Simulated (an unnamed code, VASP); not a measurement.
**One calculation of MgSe, two programs**

```xyz
2
Lattice="2.7361 2.7361 0.0000 -2.7361 2.7361 0.0000 0.0000 2.7361 2.7361" Properties=species:S:1:pos:R:3 pbc="T T T"
Mg    0.0000    0.0000    0.0000
Se    0.0000    2.7361    0.0000
```

Alike in both runs: functional r2SCAN; k mesh 12 × 12 × 12; occupations fermi-dirac, width 0.08 eV; no spin polarisation.

The unnamed code relaxed the structure, and its values are those at the end. VASP's run is a single point on that final structure, the one shown.

|  | VASP | unnamed code |
| --- | --- | --- |
| version | VASP 6.6.1 | unnamed code |
| potentials or method | VASP PAW PBE potentials, release 64 (Mg, Se) | PAW with the unnamed code's default frozen-core files, scalar-relativistic |
| plane-wave cutoff (eV) | 660 | 500 |
| valence electrons in the cell | 8 | 26 |

The unnamed code gave:

| Quantity | Value |
| --- | --- |
| pressure (GPa) | 0.0 |

Which values does VASP return?

Pressure (GPa): -0.3.

VASP's potentials were made for PBE, not for r2SCAN. VASP's potentials hold 8 valence electrons a cell and the unnamed code's 26, so a difference there can come from the potentials and not from the codes.

Cost of the runs:

|  | unnamed code | VASP |
| --- | --- | --- |
| wall time | 14 s | not given |
| run on | 1 thread | 1 core |
| processor | Intel Xeon Platinum 8488C (Sapphire Rapids) | Intel Xeon 6975P-C (Granite Rapids) |
| launch command | `dft run input.yaml --threads 1 --pin off --max-ram 3072MiB --backend cpu --events-out ev --progress --plain --runs-dir out` | `mpirun -np 1 vasp_std > vasp.out` |

Each run was timed once on a shared host, so it is rough. The unnamed code's time covers its whole relaxation, of 4 steps. The unnamed code was a development build.
